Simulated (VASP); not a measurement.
# Ba2CdH3 (P1) in VASP: single point with r2SCAN

Aim: the single point of Ba2CdH3 with r2SCAN.

Program: VASP 6.6.1. These are calculated values, not measurements. Logs are shortened: lines on timing, memory, paths and dates and some standing lists are left out, and cuts for length are marked.

**1. The cell of the first run**

The typed cell holds 6 atoms: a = 4.045 Å, b = 4.336 Å, c = 7.308 Å, α = 91.51°, β = 90.69°, γ = 60.60°.

**2. Single point, r2SCAN**

POSCAR reads:

```
Ba2CdH3
1.0
    1.9712860000      3.5320820000     -0.0247600000
   -2.2614120000      3.6995870000     -0.0569110000
    0.0545200000     -0.0799600000      7.3070910000
Cd H Ba
1 3 2
Direct
    0.0677890000      0.9566360000      0.5037360000
    0.3795760000      0.2766060000      0.1296550000
    0.6151700000      0.6771690000      0.8350790000
    0.9533340000      0.9976560000      0.0202700000
    0.2982980000      0.3512180000      0.8254570000
    0.6961100000      0.6582740000      0.2026970000
```

INCAR.step1 reads:

```
PREC     = Accurate       # precision mode
ENCUT    = 550            # plane-wave cutoff, eV
ISMEAR   = -1             # smearing method
SIGMA    = 0.1            # smearing width, eV
LREAL    = F              # projectors in reciprocal space
LASPH    = T              # aspherical terms in the spheres
NELM     = 120            # most SCF steps
NBANDS   = 26             # bands
GGA      = PE             # functional
ALGO     = Normal         # electronic algorithm
EDIFF    = 1E-5           # SCF threshold, eV
LWAVE    = T              # write WAVECAR
LCHARG   = F              # write CHGCAR
GGA_COMPAT= F
```

INCAR.step2 reads:

```
PREC     = Accurate       # precision mode
ENCUT    = 550            # plane-wave cutoff, eV
EDIFF    = 1E-6           # SCF threshold, eV
ISMEAR   = -1             # smearing method
SIGMA    = 0.1            # smearing width, eV
LREAL    = F              # projectors in reciprocal space
LASPH    = T              # aspherical terms in the spheres
NELM     = 120            # most SCF steps
ALGO     = Normal         # electronic algorithm
ISIF     = 2              # what is computed and relaxed
LWAVE    = F              # write WAVECAR
LCHARG   = F              # write CHGCAR
METAGGA  = R2SCAN         # meta-GGA
LMIXTAU  = T            
NBANDS   = 26             # bands
ISTART   = 1            
GGA_COMPAT= F
```

KPOINTS reads:

```
Automatic mesh
0
Gamma
  5 5 3
  0.5 0.5 0.5
```

Potentials or basis: VASP PAW PBE potentials, release 64 (Cd, H, Ba_sv).

On the command line:

```
> cat potpaw_PBE.64/Cd/POTCAR potpaw_PBE.64/H/POTCAR potpaw_PBE.64/Ba_sv/POTCAR > POTCAR
> cp INCAR.step1 INCAR
> mpirun -np 1 vasp_std > vasp.out
> cp INCAR.step2 INCAR
> mpirun -np 1 vasp_std > vasp.out
```

OUTCAR:

```text
PREC = Accurate
   ENCUT = 550
   EDIFF = 1E-6
   ISMEAR = -1
   LREAL = F
   LASPH = T
   NELM = 120
   ISIF = 2
   METAGGA = R2SCAN
   ISTART = 1

 ion  position               nearest neighbor table
   1  0.068  0.957  0.504-   6 3.12   6 3.23   5 3.26   5 3.34   6 3.48   5 3.59
   2  0.380  0.277  0.130-   5 2.25   6 2.41   6 2.48   6 2.58
   3  0.615  0.677  0.835-   5 2.33   5 2.41   5 2.55   6 2.70
   4  0.953  0.998  0.020-   6 2.58   5 2.73   5 2.80
   5  0.298  0.351  0.825-   2 2.25   3 2.33   3 2.41   3 2.55   4 2.73   4 2.80   1 3.26   1 3.34
                             6 3.48   1 3.59   6 3.71   6 3.85
   6  0.696  0.658  0.203-   2 2.41   2 2.48   4 2.58   2 2.58   3 2.70   1 3.12   1 3.23   5 3.48
                             1 3.48   5 3.71   5 3.85

  LATTYP: Found a triclinic cell.
 ALAT       =     4.3363771822
 B/A-ratio  =     0.9328108657
 C/A-ratio  =     1.6852159190
 COS(alpha) =     0.0120390833
 COS(beta)  =     0.0263486655
 COS(gamma) =     0.4909010790

  Lattice vectors:

 A1 = (  -2.2614120000,   3.6995870000,  -0.0569110000)
 A2 = (   1.9712860000,   3.5320820000,  -0.0247600000)
 A3 = (  -0.0545200000,   0.0799600000,  -7.3070910000)

Analysis of symmetry for initial positions (statically):
=====================================================================
 Subroutine PRICEL returns:
 Original cell was already a primitive cell.

 Routine SETGRP: Setting up the symmetry group for a
 triclinic supercell.

 Subroutine GETGRP returns: Found  1 space group operations
 (whereof  1 operations were pure point group operations)
 out of a pool of  2 trial point group operations.

The static configuration has the point symmetry C_1 .

Analysis of symmetry for dynamics (positions and initial velocities):
=====================================================================
 Subroutine PRICEL returns:
 Original cell was already a primitive cell.

 Routine SETGRP: Setting up the symmetry group for a
 triclinic supercell.

 Subroutine GETGRP returns: Found  1 space group operations
 (whereof  1 operations were pure point group operations)
 out of a pool of  2 trial point group operations.

The dynamic configuration has the point symmetry C_1 .

 Subroutine INISYM returns: Found  1 space group operations
 (whereof  1 operations are pure point group operations),
 and found     1 'primitive' translations

----------------------------------------------------------------------------------------

                                     Primitive cell

  volume of cell :     111.6361

  direct lattice vectors                    reciprocal lattice vectors
     1.971286000  3.532082000 -0.024760000     0.242113988  0.147991880 -0.000187027
    -2.261412000  3.699587000 -0.056911000    -0.231173054  0.129041703  0.003136916
     0.054520000 -0.079960000  7.307091000    -0.000980082  0.001506505  0.136877164

  length of vectors
     4.045019753  4.336377182  7.307731858     0.283761898  0.264768922  0.136888963

  position of ions in fractional coordinates (direct lattice)
     0.067789000  0.956636000  0.503736000
     0.379576000  0.276606000  0.129655000
     0.615170000  0.677169000  0.835079000
     0.953334000  0.997656000  0.020270000
     0.298298000  0.351218000  0.825457000
     0.696110000  0.658274000  0.202697000

  ion indices of the primitive-cell ions
   primitive index   ion index
                 1           1
                 2           2
                 3           3
                 4           4
                 5           5
                 6           6

----------------------------------------------------------------------------------------

 KPOINTS: Automatic mesh

Automatic generation of k-mesh.
 Grid dimensions read from file:
 generate k-points for:    5    5    3

 Generating k-lattice:

  Cartesian coordinates                     Fractional coordinates (reciprocal lattice)
     0.048422798  0.029598376 -0.000037405     0.200000000  0.000000000 -0.000000000
    -0.046234611  0.025808341  0.000627383     0.000000000  0.200000000  0.000000000
    -0.000326694  0.000502168  0.045625721    -0.000000000  0.000000000  0.333333333

  Length of vectors
     0.056752380  0.052953784  0.045629654

  Shift w.r.t. Gamma in fractional coordinates (k-lattice)
     0.500000000  0.500000000  0.500000000

 Subroutine IBZKPT returns following result:
 ===========================================

 Found     38 irreducible k-points:

 Following reciprocal coordinates:
            Coordinates               Weight
  0.100000  0.100000  0.166667      2.000000
  0.300000  0.100000  0.166667      2.000000
  0.500000  0.100000  0.166667      2.000000
 -0.300000  0.100000  0.166667      2.000000
 -0.100000  0.100000  0.166667      2.000000
  0.100000  0.300000  0.166667      2.000000
[... 16 lines left out ...]
  0.500000 -0.100000  0.166667      2.000000
 -0.300000 -0.100000  0.166667      2.000000
 [... further k-points ...]
   k-points           NKPTS =     38   k-points in BZ     NKDIM =     38   number of bands    NBANDS=     26
   number of dos      NEDOS =    301   number of ions     NIONS =      6
   total plane-waves  NPLWV =  64512
   dimension x,y,z NGX =    32 NGY =   36 NGZ =   56
   dimension x,y,z NGXF=    64 NGYF=   72 NGZF=  112
   ions per type =               1   3   2
   NGX,Y,Z   is equivalent  to a cutoff of  13.15, 13.80, 12.74 a.u.
   NGXF,Y,Z  is equivalent  to a cutoff of  26.30, 27.60, 25.48 a.u.
 SYSTEM =  unknown system
   PREC   = accura    normal or accurate (medium, high low for compatibility)
   ISTART =      1    job   : 0-new  1-cont  2-samecut
   ICHARG =      0    charge: 1-file 2-atom 10-const
   ISPIN  =      1    spin polarized calculation?
   LNONCOLLINEAR =      F non collinear calculations
   LSORBIT =      F    spin-orbit coupling
   LASPH  =      T    aspherical Exc in radial PAW
   ENCUT  =  550.0 eV  40.42 Ry    6.36 a.u.   7.73  8.29 13.97*2*pi/ulx,y,z
   NELM   =    120;   NELMIN=  2; NELMDL=  0     # of ELM steps
   EDIFF  = 0.1E-05   stopping-criterion for ELM
   LREAL  =      F    real-space projection
   EDIFFG = 0.1E-04   stopping-criterion for IOM
   NSW    =      0    number of steps for IOM
   IBRION =     -1    ionic relax: 0-MD 1-quasi-New 2-CG
   NFREE  =      0    steps in history (QN), initial steepest desc. (CG)
   ISIF   =      2    stress and relaxation
   ISYM   =      2    0-nonsym 1-usesym 2-fastsym
   POTIM  = 0.5000    time-step for ionic-motion
   TEBEG  =    0.0;   TEEND  =   0.0 temperature during run
   PSTRESS=    0.0 pullay stress
   NELECT =      35.0000    total number of electrons
   NUPDOWN=      -1.0000    fix difference up-down
   EMIN   =  10.00;   EMAX   =-10.00  energy-range for DOS
   EFERMI =   0.00;   METHOD = LEGACY
   ISMEAR =    -1;   SIGMA  =   0.10  broadening in eV -4-tet -1-fermi 0-gaus
   EFERMI_NEDOS =   21; number of points for ismear=-14 and -15
   IALGO  =     38    algorithm
   IMIX   =      4    mixing-type and parameters
     AMIX     =   0.40;   BMIX     =  1.00
     AMIX_MAG =   1.60;   BMIX_MAG =  1.00
  volume/ion in A,a.u.               =      18.61       125.56
  Fermi-wavevector in a.u.,A,eV,Ry     =   1.112148  2.101655 16.828682  1.236873
  Thomas-Fermi vector in A             =   2.248719
   LORBIT       =      0    0 simple, 1 ext, 2 COOP (PROOUT), +10 PAW based schemes
   METAGGA = R2SCAN    functional components
   LHFCALC =     F    Hartree Fock is set to
   AEXX    =    0.0000 exact exchange contribution
   IVDW    =     0    specifies the selected vdW correction
   LEPSILON=     F    determine dielectric tensor
   LRPA    =     F    only Hartree local field effects (RPA)
 non-spin polarized calculation
  energy-cutoff  :      550.00
  volume of cell :      111.64
 maximum number of plane-waves:      3287
   NGX = 15   NGY = 17   NGZ = 27

 number of electron      34.9999998 magnetization

 Free energy of the ion-electron system (eV)
  ---------------------------------------------------
  ext. energy  EPLUGINS =         0.00000000
  ---------------------------------------------------
  free energy    TOTEN  =       -84.45160241 eV

  energy without entropy =      -84.40162902  energy(sigma->0) =      -84.42661571

 E-fermi :   2.8759     XC(G=0):  -9.8864

 val. band max:        2.8709328319   @ k =  -0.3000   0.1000   0.5000
 cond. band min:       2.9750915774   @ k =  -0.3000  -0.3000   0.1667
 fundamental gap:      0.1041587455
 Fermi energy:         2.8759323856

 k-point     1 :       0.1000    0.1000    0.1667
  band No.  band energies     occupation
      1     -26.0150      2.00000
      2     -25.6629      2.00000
      3     -11.6311      2.00000
      4     -10.7398      2.00000
      5     -10.5901      2.00000
      6     -10.4250      2.00000
[... 18 lines left out ...]
     25       6.8577      0.00000
     26       7.9156      0.00000

 k-point     2 :       0.3000    0.1000    0.1667
  band No.  band energies     occupation
      1     -25.9504      2.00000
      2     -25.6393      2.00000
      3     -11.6003      2.00000
      4     -11.2330      2.00000
      5     -10.7626      2.00000
      6     -10.6113      2.00000
[... 18 lines left out ...]
     25       8.0064      0.00000
     26       9.0554      0.00000

 k-point     3 :       0.5000    0.1000    0.1667
  band No.  band energies     occupation
      1     -25.8878      2.00000
      2     -25.6223      2.00000
      3     -11.7563      2.00000
      4     -11.5034      2.00000
      5     -10.8949      2.00000
      6     -10.6474      2.00000
[... 572 lines left out ...]
 k-point    23 :       0.5000   -0.1000    0.1667
  band No.  band energies     occupation
      1     -25.8878      2.00000
      2     -25.6223      2.00000
      3     -11.7593      2.00000
      4     -11.5010      2.00000
      5     -10.9014      2.00000
      6     -10.6550      2.00000
[... 18 lines left out ...]
     25       8.6754      0.00000
     26       9.2410      0.00000

 k-point    24 :      -0.3000   -0.1000    0.1667
  band No.  band energies     occupation
      1     -25.9504      2.00000
      2     -25.6393      2.00000
      3     -11.5959      2.00000
      4     -11.2527      2.00000
      5     -10.7660      2.00000
      6     -10.6070      2.00000
[... 18 lines left out ...]
     25       8.0833      0.00000
     26       8.9525      0.00000

 [... further k-points ...]
[... 5 lines left out ...]
  --------------------------------------------------------------------------------------
  -------------------------------------------------------------------------------------
  Total        5.7603799      7.2376091      9.4262826      1.6479507     -0.1434676     -1.4184679
  in kB       82.6717137    103.8725850    135.2839481     23.6510280     -2.0590162    -20.3575412
  external PRESSURE =     107.2760823 kB  Pullay stress =       0.0000000 kB

 VOLUME and BASIS-vectors are now :
 -----------------------------------------------------------------------------
  energy-cutoff  :      550.00
  volume of cell :      111.64
      direct lattice vectors                 reciprocal lattice vectors
     1.971286000  3.532082000 -0.024760000     0.242113988  0.147991880 -0.000187027
    -2.261412000  3.699587000 -0.056911000    -0.231173054  0.129041703  0.003136916
     0.054520000 -0.079960000  7.307091000    -0.000980082  0.001506505  0.136877164

 POSITION                                       TOTAL-FORCE (eV/Angst)
 -----------------------------------------------------------------------------------
     -2.00225      3.73832      3.62472        -0.390925     -0.074247      0.466804
      0.12980      2.35365      0.92226        -0.318662      0.167737      1.097590
     -0.27315      4.61130      6.04823        -0.230223      0.385576      0.059027
     -0.37571      7.05655      0.06773         0.290260      0.354757     -0.078536
     -0.16121      2.28697      6.00432         0.381742     -0.346249     -0.896512
     -0.10535      4.87785      1.42643         0.267808     -0.487574     -0.648372
 -----------------------------------------------------------------------------------
    total drift:                                0.000260     -0.000090     -0.000261

  FREE ENERGIE OF THE ION-ELECTRON SYSTEM (eV)
  ---------------------------------------------------
  free  energy   TOTEN  =       -84.4516024093 eV

  energy  without entropy=      -84.4016290202  energy(sigma->0) =      -84.42661571
```

Run time: 7.9 min. Hardware: 1 thread of Intel Xeon (Emerald Rapids), shared host; peak memory 0.34 GiB.

Results:

* Free energy: -84.4516 eV
* Pressure: 10.7 GPa
* Largest force: 1.155 eV/Å
* Band gap on the k mesh: zero (an odd number of electrons rules out a gap without spin polarisation)

Forces in eV/Å, atoms in the order of the input:
```
Cd  -0.391 -0.074  0.467
H   -0.319  0.168  1.098
H   -0.230  0.386  0.059
H    0.290  0.355 -0.079
Ba   0.382 -0.346 -0.897
Ba   0.268 -0.488 -0.648
```

Stress tensor (GPa, compression positive):
```
 8.27  2.37 -2.04
 2.37 10.39 -0.21
-2.04 -0.21 13.53
```

Caveat: the stress differs along the axes, from 8 to 14 GPa; the PAW data sets were made with another functional, which shifts forces and pressure a little; spin-orbit coupling is left out, which moves the levels of the heavy elements; an odd number of electrons without spin polarisation forces a metal; a magnetic or distorted state may lie lower.

The gap in the log of VASP goes by the Fermi energy; the results here count the filled bands.